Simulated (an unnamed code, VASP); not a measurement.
**One calculation of CdS, two programs**

```xyz
2
Lattice="3.4160 0.0000 0.0000 0.0000 3.4160 0.0000 0.0000 0.0000 4.4774" Properties=species:S:1:pos:R:3 pbc="T T T"
Cd    1.7080    1.7080    2.2387
S     0.0000    0.0000    0.0000
```

Alike in both runs: task relaxation of cell and atoms; functional PBE; k mesh 6 × 6 × 4; occupations gaussian, width 0.1 eV; no spin polarisation.

|  | VASP | unnamed code |
| --- | --- | --- |
| version | VASP 6.6.1 | unnamed code |
| potentials or method | VASP PAW PBE potentials, release 64 (Cd, S), cutoff 600 eV | scalar-relativistic, plane waves, PAW |
| valence electrons in the cell | 18 | 26 |

The unnamed code gave:

| Quantity | Value |
| --- | --- |
| gap on the k mesh at the Fermi level, each at its own relaxed structure (eV) | none |
| relaxed volume (Å³/atom) | 19.86 |
| relaxed cell length with the largest relative difference (Å) | 3.457 |

Question: Which values does VASP return?

Answer: gap on the k mesh at the Fermi level, each at its own relaxed structure (eV): none; relaxed volume (Å³/atom): 19.95; relaxed cell length with the largest relative difference (Å): 3.469.

A gap of «none» marks a metal or a gap that the smearing closes. VASP's potentials hold 18 valence electrons a cell and the unnamed code's 26, so a difference there can come from the potentials and not from the codes.

Noted on VASP's run: the volume moved by over 15 %.

Run times:

- unnamed code: 8.2 s of wall time on 1 thread of an Intel Xeon 6975P-C (Granite Rapids), started by `dft run input.yaml --threads 1 --pin off --max-ram 2560MiB --backend cpu --events-out ev --progress --plain --runs-dir out`.

Each time is that of a single run on a shared host, so it is rough. The unnamed code's time covers its whole relaxation, of 10 steps. The unnamed code was a development build.
